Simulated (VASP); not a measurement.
# Ge (Cmme) in VASP: further runs

Ge is run at these levels: PBE; tasks: single point.

All numbers are computed with VASP 6.6.1; they aren't measurements. Logs are shortened: lines on timing, memory, paths and dates and some standing lists are left out, and cuts for length are marked.

## Step 1: The cell of the first run

Symmetry: Cmme, No. 67, orthorhombic system. The conventional cell has a = 4.208 Å, b = 10.154 Å, c = 11.016 Å, α = 90.00°, β = 90.00°, γ = 90.00°. Within 3.1 Å of Ge (site symmetry mm2) lie 4 Ge at 2.38 to 2.45 Å. Within 3.1 Å of Ge (site symmetry m) lie 4 Ge at 2.38 to 2.39 Å. Within 3.2 Å of Ge (site symmetry m) lie 6 Ge at 2.34 to 3.14 Å.

The cell was generated, and may not be a known phase.

## Step 2: Single point, PBE

INCAR reads:

```
ALGO = Normal
EDIFF = 1E-6
ENCUT = 520
GGA = PE
ISIF = 2
ISMEAR = 0
LASPH = T
LCHARG = F
LREAL = F
LWAVE = F
NBANDS = 81
NELM = 80
PREC = Accurate
SIGMA = 0.1
```

KPOINTS reads:

```
k-points
0
Gamma
  4 4 2
```

POSCAR reads:

```
Ge
1.0
    2.1038150900     -5.0771447500      0.0000000000
    2.1038150900      5.0771447500      0.0000000000
    0.0000000000      0.0000000000     11.0162387100
Ge
10
Direct
    0.7500000000      0.2500000000      0.0567419500
    0.2500000000      0.7500000000      0.9432580500
    0.0554477500      0.9445522500      0.8228388200
    0.9445522500      0.0554477500      0.1771611800
    0.4445522500      0.5554477500      0.8228388200
    0.5554477500      0.4445522500      0.1771611800
    0.5509167900      0.4490832100      0.3941002800
    0.4490832100      0.5509167900      0.6058997200
    0.9490832100      0.0509167900      0.3941002800
    0.0509167900      0.9490832100      0.6058997200
```

Potentials or basis: VASP PAW PBE potentials, release 64 (Ge_d).

On the command line:

```console
$ cat potpaw_PBE.64/Ge_d/POTCAR > POTCAR
$ mpirun -np 1 vasp_std > vasp.out
```

OUTCAR:

```text
EDIFF = 1E-6
   ENCUT = 520
   GGA = PE
   ISIF = 2
   ISMEAR = 0
   LASPH = T
   LREAL = F
   NELM = 80
   PREC = Accurate

 ion  position               nearest neighbor table
   1  0.750  0.250  0.057-   4 2.38   6 2.38   2 2.45   2 2.45
   2  0.250  0.750  0.943-   3 2.38   5 2.38   1 2.45   1 2.45
   3  0.055  0.945  0.823-   2 2.38   5 2.39   5 2.39  10 2.39
   4  0.945  0.055  0.177-   1 2.38   6 2.39   6 2.39   9 2.39
   5  0.445  0.555  0.823-   2 2.38   3 2.39   3 2.39   8 2.39
   6  0.555  0.445  0.177-   1 2.38   4 2.39   4 2.39   7 2.39
   7  0.551  0.449  0.394-   9 2.34   9 2.34   6 2.39   8 2.55
   8  0.449  0.551  0.606-  10 2.34  10 2.34   5 2.39   7 2.55
   9  0.949  0.051  0.394-   7 2.34   7 2.34   4 2.39  10 2.55
  10  0.051  0.949  0.606-   8 2.34   8 2.34   3 2.39   9 2.55

  LATTYP: Found a base centered orthorhombic cell.
 ALAT       =     4.2076301800
 B/A-ratio  =     2.4133037044
 C/A-ratio  =     2.6181575468

  Lattice vectors:

 A1 = (   2.1038150900,  -5.0771447500,   0.0000000000)
 A2 = (   2.1038150900,   5.0771447500,   0.0000000000)
 A3 = (   0.0000000000,   0.0000000000,  11.0162387100)

Analysis of symmetry for initial positions (statically):
=====================================================================
 Subroutine PRICEL returns:
 Original cell was already a primitive cell.

 Routine SETGRP: Setting up the symmetry group for a
 base centered orthorhombic supercell.

 Subroutine GETGRP returns: Found  8 space group operations
 (whereof  4 operations were pure point group operations)
 out of a pool of  8 trial point group operations.

The static configuration has the point symmetry C_2h.
 The point group associated with its full space group is D_2h.

Analysis of symmetry for dynamics (positions and initial velocities):
=====================================================================
 Subroutine PRICEL returns:
 Original cell was already a primitive cell.

 Routine SETGRP: Setting up the symmetry group for a
 base centered orthorhombic supercell.

 Subroutine GETGRP returns: Found  8 space group operations
 (whereof  4 operations were pure point group operations)
 out of a pool of  8 trial point group operations.

The dynamic configuration has the point symmetry C_2h.
 The point group associated with its full space group is D_2h.

 Subroutine INISYM returns: Found  8 space group operations
 (whereof  4 operations are pure point group operations),
 and found     1 'primitive' translations

----------------------------------------------------------------------------------------

                                     Primitive cell

  volume of cell :     235.3371

  direct lattice vectors                    reciprocal lattice vectors
     2.103815090 -5.077144750  0.000000000     0.237663473 -0.098480549  0.000000000
     2.103815090  5.077144750  0.000000000     0.237663473  0.098480549  0.000000000
     0.000000000  0.000000000 11.016238710     0.000000000  0.000000000  0.090775085

  length of vectors
     5.495765347  5.495765347 11.016238710     0.257259295  0.257259295  0.090775085

  position of ions in fractional coordinates (direct lattice)
     0.750000000  0.250000000  0.056741950
     0.250000000  0.750000000  0.943258050
     0.055447750  0.944552250  0.822838820
     0.944552250  0.055447750  0.177161180
     0.444552250  0.555447750  0.822838820
     0.555447750  0.444552250  0.177161180
     0.550916790  0.449083210  0.394100280
     0.449083210  0.550916790  0.605899720
     0.949083210  0.050916790  0.394100280
     0.050916790  0.949083210  0.605899720

  ion indices of the primitive-cell ions
   primitive index   ion index
                 1           1
                 2           2
                 3           3
                 4           4
                 5           5
                 6           6
                 7           7
                 8           8
                 9           9
                10          10

----------------------------------------------------------------------------------------

 KPOINTS: k-points

Automatic generation of k-mesh.
 Grid dimensions read from file:
 generate k-points for:    4    4    2

 Generating k-lattice:

  Cartesian coordinates                     Fractional coordinates (reciprocal lattice)
     0.059415868 -0.024620137  0.000000000     0.250000000  0.000000000  0.000000000
     0.059415868  0.024620137  0.000000000     0.000000000  0.250000000  0.000000000
     0.000000000  0.000000000  0.045387542     0.000000000  0.000000000  0.500000000

  Length of vectors
     0.064314824  0.064314824  0.045387542

  Shift w.r.t. Gamma in fractional coordinates (k-lattice)
     0.000000000  0.000000000  0.000000000

 Subroutine IBZKPT returns following result:
 ===========================================

 Found     14 irreducible k-points:

 Following reciprocal coordinates:
            Coordinates               Weight
  0.000000  0.000000  0.000000      1.000000
  0.250000  0.000000  0.000000      4.000000
  0.500000  0.000000  0.000000      2.000000
  0.250000  0.250000  0.000000      2.000000
  0.500000  0.250000  0.000000      4.000000
 -0.250000  0.250000  0.000000      2.000000
  0.500000  0.500000  0.000000      1.000000
  0.000000  0.000000  0.500000      1.000000
  0.250000  0.000000  0.500000      4.000000
  0.500000  0.000000  0.500000      2.000000
  0.250000  0.250000  0.500000      2.000000
  0.500000  0.250000  0.500000      4.000000
 -0.250000  0.250000  0.500000      2.000000
  0.500000  0.500000  0.500000      1.000000
   k-points           NKPTS =     14   k-points in BZ     NKDIM =     14   number of bands    NBANDS=     81
   number of dos      NEDOS =    301   number of ions     NIONS =     10
   total plane-waves  NPLWV = 148176
   dimension x,y,z NGX =    42 NGY =   42 NGZ =   84
   dimension x,y,z NGXF=    84 NGYF=   84 NGZF=  168
   ions per type =              10
   NGX,Y,Z   is equivalent  to a cutoff of  12.70, 12.70, 12.68 a.u.
   NGXF,Y,Z  is equivalent  to a cutoff of  25.41, 25.41, 25.35 a.u.
 SYSTEM =  unknown system
   PREC   = accura    normal or accurate (medium, high low for compatibility)
   ISTART =      0    job   : 0-new  1-cont  2-samecut
   ICHARG =      2    charge: 1-file 2-atom 10-const
   ISPIN  =      1    spin polarized calculation?
   LNONCOLLINEAR =      F non collinear calculations
   LSORBIT =      F    spin-orbit coupling
   LASPH  =      T    aspherical Exc in radial PAW
   ENCUT  =  520.0 eV  38.22 Ry    6.18 a.u.  10.22 10.22 20.48*2*pi/ulx,y,z
   NELM   =     80;   NELMIN=  2; NELMDL= -5     # of ELM steps
   EDIFF  = 0.1E-05   stopping-criterion for ELM
   LREAL  =      F    real-space projection
   EDIFFG = 0.1E-04   stopping-criterion for IOM
   NSW    =      0    number of steps for IOM
   IBRION =     -1    ionic relax: 0-MD 1-quasi-New 2-CG
   NFREE  =      0    steps in history (QN), initial steepest desc. (CG)
   ISIF   =      2    stress and relaxation
   ISYM   =      2    0-nonsym 1-usesym 2-fastsym
   POTIM  = 0.5000    time-step for ionic-motion
   TEBEG  =    0.0;   TEEND  =   0.0 temperature during run
   PSTRESS=    0.0 pullay stress
   NELECT =     140.0000    total number of electrons
   NUPDOWN=      -1.0000    fix difference up-down
   EMIN   =  10.00;   EMAX   =-10.00  energy-range for DOS
   EFERMI =   0.00;   METHOD = LEGACY
   ISMEAR =     0;   SIGMA  =   0.10  broadening in eV -4-tet -1-fermi 0-gaus
   EFERMI_NEDOS =   21; number of points for ismear=-14 and -15
   IALGO  =     38    algorithm
   IMIX   =      4    mixing-type and parameters
     AMIX     =   0.40;   BMIX     =  1.00
     AMIX_MAG =   1.60;   BMIX_MAG =  1.00
  volume/ion in A,a.u.               =      23.53       158.81
  Fermi-wavevector in a.u.,A,eV,Ry     =   1.376852  2.601874 25.792868  1.895722
  Thomas-Fermi vector in A             =   2.502059
   LORBIT       =      0    0 simple, 1 ext, 2 COOP (PROOUT), +10 PAW based schemes
   GGA     = PE    functional components
   LHFCALC =     F    Hartree Fock is set to
   AEXX    =    0.0000 exact exchange contribution
   IVDW    =     0    specifies the selected vdW correction
   LEPSILON=     F    determine dielectric tensor
   LRPA    =     F    only Hartree local field effects (RPA)
 non-spin polarized calculation
 Gauss-broadening in eV      SIGMA  =   0.10
  energy-cutoff  :      520.00
  volume of cell :      235.34
 maximum number of plane-waves:      6360
 NGX is ok and might be reduce to    42

 number of electron     139.9999976 magnetization

 Free energy of the ion-electron system (eV)
  ---------------------------------------------------
  ext. energy  EPLUGINS =         0.00000000
  ---------------------------------------------------
  free energy    TOTEN  =       -38.70891351 eV

  energy without entropy =      -38.66514053  energy(sigma->0) =      -38.68702702

 E-fermi :   4.3402     XC(G=0):  -9.5757

 val. band max:        4.3116499979   @ k =   0.5000   0.2500   0.5000
 cond. band min:       4.3441265409   @ k =   0.0000   0.0000   0.0000
 fundamental gap:      0.0324765430
 Fermi energy:         4.3401923032

 k-point     1 :       0.0000    0.0000    0.0000
  band No.  band energies     occupation
      1     -20.5540      2.00000
      2     -20.5141      2.00000
      3     -20.4671      2.00000
      4     -20.4464      2.00000
      5     -20.4463      2.00000
      6     -20.4196      2.00000
[... 73 lines left out ...]
     80       8.1619      0.00000
     81       9.5542      0.00000

 k-point     2 :       0.2500    0.0000    0.0000
  band No.  band energies     occupation
      1     -20.5587      2.00000
      2     -20.5216      2.00000
      3     -20.5127      2.00000
      4     -20.5006      2.00000
      5     -20.4630      2.00000
      6     -20.4185      2.00000
[... 1000 lines left out ...]
 k-point    14 :       0.5000    0.5000    0.5000
  band No.  band energies     occupation
      1     -20.5530      2.00000
      2     -20.5127      2.00000
      3     -20.4668      2.00000
      4     -20.4467      2.00000
      5     -20.4465      2.00000
      6     -20.4186      2.00000
[... 73 lines left out ...]
     80       8.6720      0.00000
     81       8.9323      0.00000

------------------------ aborting loop because EDIFF is reached ----------------------------------------

  FORCE on cell =-STRESS in cart. coord.  units (eV):
  Direction    XX          YY          ZZ          XY          YZ          ZX
  --------------------------------------------------------------------------------------
  -------------------------------------------------------------------------------------
  Total       21.1377880     11.0815991     25.3231779      0.0000000      0.0000000      0.0000000
  in kB      143.9062561     75.4436296    172.4004293      0.0000000      0.0000000      0.0000000
  external PRESSURE =     130.5834383 kB  Pullay stress =       0.0000000 kB

 VOLUME and BASIS-vectors are now :
 -----------------------------------------------------------------------------
  energy-cutoff  :      520.00
  volume of cell :      235.34
      direct lattice vectors                 reciprocal lattice vectors
     2.103815090 -5.077144750  0.000000000     0.237663473 -0.098480549  0.000000000
     2.103815090  5.077144750  0.000000000     0.237663473  0.098480549  0.000000000
     0.000000000  0.000000000 11.016238710     0.000000000  0.000000000  0.090775085

 POSITION                                       TOTAL-FORCE (eV/Angst)
 -----------------------------------------------------------------------------------
      2.10382     -2.53857      0.62508         0.000000      0.000000     -0.365135
      2.10382      2.53857     10.39116        -0.000000      0.000000      0.365135
      2.10382      4.51411      9.06459        -0.000000     -0.416166      0.975026
      2.10382     -4.51411      1.95165        -0.000000      0.416166     -0.975026
      2.10382      0.56303      9.06459        -0.000000      0.416166      0.975026
      2.10382     -0.56303      1.95165        -0.000000     -0.416166     -0.975026
      2.10382     -0.51702      4.34150        -0.000000     -1.980354      0.001718
      2.10382      0.51702      6.67474        -0.000000      1.980354     -0.001718
      2.10382     -4.56012      4.34150        -0.000000      1.980354      0.001718
      2.10382      4.56012      6.67474        -0.000000     -1.980354     -0.001718
 -----------------------------------------------------------------------------------
    total drift:                                0.000000     -0.000000      0.000000

  FREE ENERGIE OF THE ION-ELECTRON SYSTEM (eV)
  ---------------------------------------------------
  free  energy   TOTEN  =       -38.7089135099 eV

  energy  without entropy=      -38.6651405301  energy(sigma->0) =      -38.68702702
```

It took 8.2 min on 1 thread of Intel Xeon Platinum 8259CL at 2.50GHz (Skylake/Cascade Lake), shared host; peak memory 0.46 GiB.

Results:

```yaml
Free_energy: -38.7089 eV
Pressure: 13.1 GPa
Largest_force: 1.980 eV/Å
Band_gap_on_the_k_mesh: zero (bands 70 and 71 overlap by 0.50 eV)
```

Forces in eV/Å, atoms in the order of the input:
```
Ge   0.000  0.000 -0.365
Ge   0.000  0.000  0.365
Ge   0.000 -0.416  0.975
Ge   0.000  0.416 -0.975
Ge   0.000  0.416  0.975
Ge   0.000 -0.416 -0.975
Ge   0.000 -1.980  0.002
Ge   0.000  1.980 -0.002
Ge   0.000  1.980  0.002
Ge   0.000 -1.980 -0.002
```

Levels at points of the mesh, in eV from the Fermi level:
```
           k point  band 67  band 68  band 69  band 70  band 71  band 72  band 73  band 74
(0.00, 0.00, 0.00)    -1.86    -1.05    -0.96    -0.62    -0.03     0.00     0.44     1.21
(0.50, 0.00, 0.00)    -1.57    -1.57    -0.09    -0.09     0.14     0.14     2.62     2.62
(0.50, 0.50, 0.00)    -1.16    -1.08    -0.78    -0.73     0.18     0.49     1.09     1.37
(0.00, 0.00, 0.50)    -1.58    -1.31    -1.21    -0.79    -0.45    -0.29     0.90     0.92
(0.50, 0.00, 0.50)    -2.02    -2.02    -0.61    -0.61     0.58     0.58     2.40     2.40
(0.50, 0.50, 0.50)    -1.33    -0.72    -0.18    -0.11    -0.09     0.15     1.52     2.46
```

Caveat: the k points lie up to 0.40 Å⁻¹ apart, too coarse for converged energies and pressures of a metal; semilocal functionals underestimate gaps, and a narrow one can read as zero; forces of over 1 eV/Å act on the atoms, so gaps and moduli don't describe the material at rest.

(Part 1 of 2 ends here.)

The gap in the log of VASP goes by the Fermi energy; the results here count the filled bands.